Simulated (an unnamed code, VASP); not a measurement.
## One calculation of Ru, two programs

```xyz
2
Lattice="2.6760 0.0000 0.0000 -1.3380 2.3175 0.0000 0.0000 0.0000 4.2263" Properties=species:S:1:pos:R:3 pbc="T T T"
Ru    0.0000    1.5450    1.0566
Ru    1.3380    0.7725    3.1697
```

Alike in both runs: functional LDA; k mesh 15 × 15 × 8; occupations fermi-dirac, width 0.15 eV; no spin polarisation.

The unnamed code relaxed the structure, and its values are those at the end. VASP's run is a single point on that final structure, the one shown.

|  | VASP | unnamed code |
| --- | --- | --- |
| version | VASP 6.6.1 | unnamed code |
| potentials or method | VASP PAW LDA potentials, release 64 (Ru_sv), cutoff 600 eV | scalar-relativistic, plane waves, PAW |
| valence electrons in the cell | 32 | 32 |

|  | VASP | unnamed code | unnamed code less VASP |
| --- | --- | --- | --- |
| gap on the k mesh at the Fermi level (eV) | none | none | - |
| pressure (GPa) | 0.6 | 0.0 | -0.60 |

LDA's correlation is that of Perdew and Zunger in VASP and of Perdew and Wang (1992) in the unnamed code. A gap of «none» marks a metal or a gap that the smearing closes.

Cost of the runs:

- unnamed code: 4.2 s of wall time on 4 threads of an Intel Xeon Platinum 8259CL (Skylake/Cascade Lake), started by `dft run input.yaml --threads 4 --pin off --max-ram 10240MiB --backend cpu --events-out ev --progress --plain --runs-dir out`.

Each run was timed once on a shared host, so it is rough. The unnamed code's time covers its whole relaxation, of 4 steps. The unnamed code was a development build. These times show the scale of the cost.
